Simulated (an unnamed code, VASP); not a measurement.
# Two plane-wave programs on GaN

```
Ga N
1.0
     3.21692    0.00000    0.00000
    -1.60846    2.78594    0.00000
     0.00000    0.00000   21.95772
Ga N
1 1
Direct
  0.00000 0.00000 0.65777
  0.33333 0.66667 0.66443
```

Alike in both runs: task single point; functional revPBE; dispersion D3(BJ); k mesh 12 × 12 × 1; occupations gaussian, width 0.04 eV; no spin polarisation.

```csv
,VASP,unnamed code
version,VASP 6.6.1,unnamed code
potentials or method,"VASP PAW PBE potentials, release 64 (Ga_d, N), cutoff 520 eV","scalar-relativistic, plane waves, PAW"
valence electrons in the cell,18,18
```

|  | VASP | unnamed code | unnamed code less VASP |
| --- | --- | --- | --- |
| gap on the k mesh at the Fermi level (eV) | 2.15 | 2.14 | -0.005 |
| least direct gap on the mesh (eV) | 2.41 | 2.39 | -0.019 |
| rms of the force components (eV/Å) | 0.288 | 0.280 | -0.0077 |

VASP's potentials were made for PBE, not for revPBE. Atom by atom the forces differ by 0.008 eV/Å (rms over components).

How long it took:

- unnamed code: 2.6 s of wall time on 4 threads of an Intel Xeon Platinum 8259CL (Skylake/Cascade Lake), started by `dft run input.yaml --threads 4 --pin off --max-ram 11264MiB --backend cpu --events-out ev --progress --plain --runs-dir out`.

Each run was timed once on a shared host, so it is rough. A run may also have computed things that aren't shown. The unnamed code was a development build. These times show the scale of the cost.
